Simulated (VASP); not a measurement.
Here is a VASP 6.6.1 calculation.

INCAR

```
ALGO = Normal
EDIFF = 1E-7
ENCUT = 520
GGA = CA
ISIF = 2
ISMEAR = 0
ISPIN = 2
LASPH = T
LCHARG = F
LMAXMIX = 4
LORBIT = 11
LREAL = F
LWAVE = F
MAGMOM = 2.1 0.12
NBANDS = 22
NELM = 150
PREC = Accurate
SIGMA = 0.2
```

Contents of KPOINTS:

```
k-points
0
Gamma
  16 16 12
```

File POSCAR:

```
MnPt
1.0
    2.6198093021      0.0000000000      0.0000000000
    0.0000000000      2.6198093021      0.0000000000
    0.0000000000      0.0000000000      3.6604386870
Mn Pt
1 1
Direct
    0.0000000000      0.0000000000      0.0000000000
    0.5000000000      0.5000000000      0.5000000000
```

Potentials or basis: VASP PAW LDA potentials, release 64 (Mn_pv, Pt).

Launch:

```sh
$ cat potpaw_LDA.64/Mn_pv/POTCAR potpaw_LDA.64/Pt/POTCAR > POTCAR
$ mpirun -np 1 vasp_std > vasp.out
```

(1) Estimate the net moment.

(2) Estimate the site moments.

(3) Predict the pressure.

Answers

(1) 1.81 μB per cell.

(2) Mn +1.69; Pt +0.07 μB.

(3) 4.9 GPa.

Caveat: the cell stands under pressure.

Timing: the LDA single point behind this (2 atoms in its input) took 7.7 min (wall time) on one MPI rank of AMD EPYC (Zen 3). The host was shared with other jobs.
